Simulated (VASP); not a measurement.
# SiC (F-43m) in VASP: single point with PBE

Aim: the single point of SiC with PBE.

Program: VASP 6.6.1. These are calculated values, not measurements. Logs are shortened: lines on timing, memory, paths and dates and some standing lists are left out, and cuts for length are marked.

## Step 1: The cell of the first run

It takes space group F-43m (No. 216, cubic). Conventional cell: a = 4.358 Å, b = 4.358 Å, c = 4.358 Å, α = 90.00°, β = 90.00°, γ = 90.00°. Within 2.5 Å of Si (site symmetry -43m) lie 4 C at 1.89 Å. C (site symmetry -43m) has 4 Si at 1.89 Å within 2.5 Å.

## Step 2: Single point, PBE

Input file INCAR:

```
PREC = Accurate ; ENCUT = 600
EDIFF = 1E-6 ; ISMEAR = 0
SIGMA = 0.01 ; LREAL = False
LASPH = True ; NELM = 120
ALGO = Normal ; ISIF = 2
LWAVE = False ; LCHARG = False
GGA = PE ; NBANDS = 46
GGA_COMPAT = False
```

Input file KPOINTS:

```
Automatic mesh
0
Gamma
  4 4 4
```

Input file POSCAR:

```
SiC
1.0
    0.0000000000      4.3580000000      4.3580000000
    4.3580000000      0.0000000000      4.3580000000
    4.3580000000      4.3580000000      0.0000000000
Si C
8 8
Direct
    0.0000000000      0.0000000000      0.0000000000
    0.0000000000      0.0000000000      0.5000000000
    0.0000000000      0.5000000000      0.0000000000
    0.0000000000      0.5000000000      0.5000000000
    0.5000000000      0.0000000000      0.0000000000
    0.5000000000      0.0000000000      0.5000000000
    0.5000000000      0.5000000000      0.0000000000
    0.5000000000      0.5000000000      0.5000000000
    0.1250000000      0.1250000000      0.1250000000
    0.1250000000      0.1250000000      0.6250000000
    0.1250000000      0.6250000000      0.1250000000
    0.1250000000      0.6250000000      0.6250000000
    0.6250000000      0.1250000000      0.1250000000
    0.6250000000      0.1250000000      0.6250000000
    0.6250000000      0.6250000000      0.1250000000
    0.6250000000      0.6250000000      0.6250000000
```

Potentials or basis: VASP PAW PBE potentials, release 64 (Si, C).

Command:

```bash
cat potpaw_PBE.64/Si/POTCAR potpaw_PBE.64/C/POTCAR > POTCAR
mpirun -np 1 vasp_std > vasp.out
```

OUTCAR:

```text
PREC = Accurate
   ENCUT = 600
   EDIFF = 1E-6
   ISMEAR = 0
   LREAL = False
   LASPH = True
   NELM = 120
   ISIF = 2
   GGA = PE

 ion  position               nearest neighbor table
   1  0.000  0.000  0.000-  10 1.89  11 1.89  13 1.89   9 1.89   3 3.08   5 3.08   2 3.08   2 3.08
                             4 3.08   6 3.08   3 3.08   4 3.08   7 3.08   5 3.08   6 3.08   7 3.08
   2  0.000  0.000  0.500-   9 1.89  12 1.89  14 1.89  10 1.89   4 3.08   6 3.08   1 3.08   1 3.08
                             3 3.08   5 3.08   3 3.08   4 3.08   8 3.08   5 3.08   6 3.08   8 3.08
   3  0.000  0.500  0.000-   9 1.89  12 1.89  15 1.89  11 1.89   4 3.08   7 3.08   1 3.08   2 3.08
                             4 3.08   8 3.08   1 3.08   2 3.08   5 3.08   5 3.08   7 3.08   8 3.08
   4  0.000  0.500  0.500-  10 1.89  11 1.89  16 1.89  12 1.89   3 3.08   8 3.08   2 3.08   1 3.08
                             3 3.08   7 3.08   1 3.08   2 3.08   6 3.08   6 3.08   7 3.08   8 3.08
   5  0.500  0.000  0.000-   9 1.89  14 1.89  15 1.89  13 1.89   6 3.08   7 3.08   1 3.08   2 3.08
                             6 3.08   8 3.08   3 3.08   7 3.08   8 3.08   1 3.08   2 3.08   3 3.08
   6  0.500  0.000  0.500-  10 1.89  13 1.89  16 1.89  14 1.89   5 3.08   8 3.08   2 3.08   1 3.08
                             5 3.08   7 3.08   4 3.08   7 3.08   8 3.08   1 3.08   2 3.08   4 3.08
   7  0.500  0.500  0.000-  11 1.89  13 1.89  16 1.89  15 1.89   5 3.08   8 3.08   3 3.08   4 3.08
                             6 3.08   8 3.08   1 3.08   5 3.08   6 3.08   1 3.08   3 3.08   4 3.08
   8  0.500  0.500  0.500-  12 1.89  14 1.89  15 1.89  16 1.89   6 3.08   7 3.08   4 3.08   3 3.08
                             5 3.08   7 3.08   2 3.08   5 3.08   6 3.08   2 3.08   3 3.08   4 3.08
   9  0.125  0.125  0.125-   2 1.89   3 1.89   5 1.89   1 1.89
  10  0.125  0.125  0.625-   1 1.89   4 1.89   6 1.89   2 1.89
  11  0.125  0.625  0.125-   1 1.89   4 1.89   7 1.89   3 1.89
  12  0.125  0.625  0.625-   2 1.89   3 1.89   8 1.89   4 1.89
  13  0.625  0.125  0.125-   1 1.89   6 1.89   7 1.89   5 1.89
  14  0.625  0.125  0.625-   2 1.89   5 1.89   8 1.89   6 1.89
[... 6 lines left out ...]
  Lattice vectors:

 A1 = (   0.0000000000,   4.3580000000,   4.3580000000)
 A2 = (   4.3580000000,   0.0000000000,   4.3580000000)
 A3 = (   4.3580000000,   4.3580000000,   0.0000000000)

Analysis of symmetry for initial positions (statically):
=====================================================================
 Subroutine PRICEL returns following result:

  LATTYP: Found a face centered cubic cell.
 ALAT       =     4.3580000000

  Lattice vectors:

 A1 = (   0.0000000000,   2.1790000000,   2.1790000000)
 A2 = (   2.1790000000,   0.0000000000,   2.1790000000)
 A3 = (   2.1790000000,   2.1790000000,   0.0000000000)

   8 primitive cells build up your supercell.

 Routine SETGRP: Setting up the symmetry group for a
 face centered cubic supercell.

 Subroutine GETGRP returns: Found 24 space group operations
 (whereof 24 operations were pure point group operations)
 out of a pool of 48 trial point group operations.

The static configuration has the point symmetry T_d .

Analysis of symmetry for dynamics (positions and initial velocities):
=====================================================================
 Subroutine PRICEL returns following result:

  LATTYP: Found a face centered cubic cell.
 ALAT       =     4.3580000000

  Lattice vectors:

 A1 = (   0.0000000000,   2.1790000000,   2.1790000000)
 A2 = (   2.1790000000,   0.0000000000,   2.1790000000)
 A3 = (   2.1790000000,   2.1790000000,   0.0000000000)

   8 primitive cells build up your supercell.

 Routine SETGRP: Setting up the symmetry group for a
 face centered cubic supercell.

 Subroutine GETGRP returns: Found 24 space group operations
 (whereof 24 operations were pure point group operations)
 out of a pool of 48 trial point group operations.

The dynamic configuration has the point symmetry T_d .

 Subroutine INISYM returns: Found 24 space group operations
 (whereof 24 operations are pure point group operations),
 and found     8 'primitive' translations

----------------------------------------------------------------------------------------

                                     Primitive cell

  volume of cell :      20.6920

  direct lattice vectors                    reciprocal lattice vectors
     0.000000000  2.179000000  2.179000000    -0.229463056  0.229463056  0.229463056
     2.179000000  0.000000000  2.179000000     0.229463056 -0.229463056  0.229463056
     2.179000000  2.179000000  0.000000000     0.229463056  0.229463056 -0.229463056

  length of vectors
     3.081571352  3.081571352  3.081571352     0.397441672  0.397441672  0.397441672

  position of ions in fractional coordinates (direct lattice)
     0.000000000  0.000000000  0.000000000
     0.250000000  0.250000000  0.250000000

  ion indices of the primitive-cell ions
   primitive index   ion index
                 1           1
                 2           9

----------------------------------------------------------------------------------------

 KPOINTS: Automatic mesh

Automatic generation of k-mesh.
 Grid dimensions read from file:
 generate k-points for:    4    4    4

 Generating k-lattice:

  Cartesian coordinates                     Fractional coordinates (reciprocal lattice)
    -0.028682882  0.028682882  0.028682882     0.250000000  0.000000000  0.000000000
     0.028682882 -0.028682882  0.028682882     0.000000000  0.250000000  0.000000000
     0.028682882  0.028682882 -0.028682882     0.000000000  0.000000000  0.250000000

  Length of vectors
     0.049680209  0.049680209  0.049680209

  Shift w.r.t. Gamma in fractional coordinates (k-lattice)
     0.000000000  0.000000000  0.000000000

 Subroutine IBZKPT returns following result:
 ===========================================

 Found      8 irreducible k-points:

 Following reciprocal coordinates:
            Coordinates               Weight
  0.000000  0.000000  0.000000      1.000000
  0.250000  0.000000  0.000000      8.000000
  0.500000  0.000000  0.000000      4.000000
  0.250000  0.250000  0.000000      6.000000
  0.500000  0.250000  0.000000     24.000000
 -0.250000  0.250000  0.000000     12.000000
  0.500000  0.500000  0.000000      3.000000
 -0.250000  0.500000  0.250000      6.000000
   k-points           NKPTS =      8   k-points in BZ     NKDIM =      8   number of bands    NBANDS=     46
   number of dos      NEDOS =    301   number of ions     NIONS =     16
   total plane-waves  NPLWV = 125000
   dimension x,y,z NGX =    50 NGY =   50 NGZ =   50
   dimension x,y,z NGXF=   100 NGYF=  100 NGZF=  100
   ions per type =               8   8
   NGX,Y,Z   is equivalent  to a cutoff of  13.49, 13.49, 13.49 a.u.
   NGXF,Y,Z  is equivalent  to a cutoff of  26.97, 26.97, 26.97 a.u.
 SYSTEM =  unknown system
   PREC   = accura    normal or accurate (medium, high low for compatibility)
   ISTART =      0    job   : 0-new  1-cont  2-samecut
   ICHARG =      2    charge: 1-file 2-atom 10-const
   ISPIN  =      1    spin polarized calculation?
   LNONCOLLINEAR =      F non collinear calculations
   LSORBIT =      F    spin-orbit coupling
   LASPH  =      T    aspherical Exc in radial PAW
   ENCUT  =  600.0 eV  44.10 Ry    6.64 a.u.  12.31 12.31 12.31*2*pi/ulx,y,z
   NELM   =    120;   NELMIN=  2; NELMDL= -5     # of ELM steps
   EDIFF  = 0.1E-05   stopping-criterion for ELM
   LREAL  =      F    real-space projection
   EDIFFG = 0.1E-04   stopping-criterion for IOM
   NSW    =      0    number of steps for IOM
   IBRION =     -1    ionic relax: 0-MD 1-quasi-New 2-CG
   NFREE  =      0    steps in history (QN), initial steepest desc. (CG)
   ISIF   =      2    stress and relaxation
   ISYM   =      2    0-nonsym 1-usesym 2-fastsym
   POTIM  = 0.5000    time-step for ionic-motion
   TEBEG  =    0.0;   TEEND  =   0.0 temperature during run
   PSTRESS=    0.0 pullay stress
   NELECT =      64.0000    total number of electrons
   NUPDOWN=      -1.0000    fix difference up-down
   EMIN   =  10.00;   EMAX   =-10.00  energy-range for DOS
   EFERMI =   0.00;   METHOD = LEGACY
   ISMEAR =     0;   SIGMA  =   0.01  broadening in eV -4-tet -1-fermi 0-gaus
   EFERMI_NEDOS =   21; number of points for ismear=-14 and -15
   IALGO  =     38    algorithm
   IMIX   =      4    mixing-type and parameters
     AMIX     =   0.40;   BMIX     =  1.00
     AMIX_MAG =   1.60;   BMIX_MAG =  1.00
  volume/ion in A,a.u.               =      10.35        69.82
  Fermi-wavevector in a.u.,A,eV,Ry     =   1.192626  2.253736 19.352338  1.422357
  Thomas-Fermi vector in A             =   2.328660
   LORBIT       =      0    0 simple, 1 ext, 2 COOP (PROOUT), +10 PAW based schemes
   GGA     = PE    functional components
   LHFCALC =     F    Hartree Fock is set to
   AEXX    =    0.0000 exact exchange contribution
   IVDW    =     0    specifies the selected vdW correction
   LEPSILON=     F    determine dielectric tensor
   LRPA    =     F    only Hartree local field effects (RPA)
 non-spin polarized calculation
 Gauss-broadening in eV      SIGMA  =   0.01
  energy-cutoff  :      600.00
  volume of cell :      165.54
 maximum number of plane-waves:      5577
 NGX is ok and might be reduce to    50

 number of electron      64.0000005 magnetization

 Free energy of the ion-electron system (eV)
  ---------------------------------------------------
  ext. energy  EPLUGINS =         0.00000000
  ---------------------------------------------------
  free energy    TOTEN  =      -120.46472280 eV

  energy without entropy =     -120.46472280  energy(sigma->0) =     -120.46472280

 E-fermi :   8.1760     XC(G=0): -11.3558

 val. band max:        8.1072270834   @ k =   0.0000   0.0000   0.0000
 cond. band min:       9.4638971152   @ k =   0.0000   0.0000   0.0000
 fundamental gap:      1.3566700318
 Fermi energy:         8.1760152387

 k-point     1 :       0.0000    0.0000    0.0000
  band No.  band energies     occupation
      1      -7.2963      2.00000
      2      -3.7300      2.00000
      3      -3.7300      2.00000
      4      -3.7300      2.00000
      5      -3.7300      2.00000
      6      -2.2788      2.00000
[... 365 lines left out ...]
     43      15.7355      0.00000
     44      15.7355      0.00000
 [bands above 44 left out]

------------------------ aborting loop because EDIFF is reached ----------------------------------------

  FORCE on cell =-STRESS in cart. coord.  units (eV):
  Direction    XX          YY          ZZ          XY          YZ          ZX
  --------------------------------------------------------------------------------------
  -------------------------------------------------------------------------------------
  Total        3.1774097      3.1774097      3.1774097      0.0000000      0.0000000     -0.0000000
  in kB       30.7533283     30.7533283     30.7533283      0.0000000      0.0000000     -0.0000000
  external PRESSURE =      30.7533283 kB  Pullay stress =       0.0000000 kB

 VOLUME and BASIS-vectors are now :
 -----------------------------------------------------------------------------
  energy-cutoff  :      600.00
  volume of cell :      165.54
      direct lattice vectors                 reciprocal lattice vectors
     0.000000000  4.358000000  4.358000000    -0.114731528  0.114731528  0.114731528
     4.358000000  0.000000000  4.358000000     0.114731528 -0.114731528  0.114731528
     4.358000000  4.358000000  0.000000000     0.114731528  0.114731528 -0.114731528

 POSITION                                       TOTAL-FORCE (eV/Angst)
 -----------------------------------------------------------------------------------
      0.00000      0.00000      0.00000         0.000000      0.000000     -0.000000
      2.17900      2.17900      0.00000         0.000000      0.000000     -0.000000
      2.17900      0.00000      2.17900         0.000000     -0.000000     -0.000000
      4.35800      2.17900      2.17900         0.000000      0.000000     -0.000000
      0.00000      2.17900      2.17900         0.000000      0.000000     -0.000000
      2.17900      4.35800      2.17900        -0.000000      0.000000     -0.000000
[... 8 lines left out ...]
      3.26850      3.26850      5.44750         0.000000      0.000000     -0.000000
      5.44750      5.44750      5.44750        -0.000000     -0.000000      0.000000
 -----------------------------------------------------------------------------------
    total drift:                                0.000000      0.000000      0.000000

  FREE ENERGIE OF THE ION-ELECTRON SYSTEM (eV)
  ---------------------------------------------------
  free  energy   TOTEN  =      -120.4647227965 eV

  energy  without entropy=     -120.4647227965  energy(sigma->0) =     -120.46472280
```

Run time: 2.2 min. Hardware: 1 thread of Intel Xeon 8481C, shared host; peak memory 0.35 GiB.

Results:

- Free energy: -120.4647 eV
- Pressure: 3.1 GPa
- Band gap on the k mesh: 1.36 eV

Caveat: the cell stands under pressure. As with any semilocal functional, this PBE gap is likely too small.
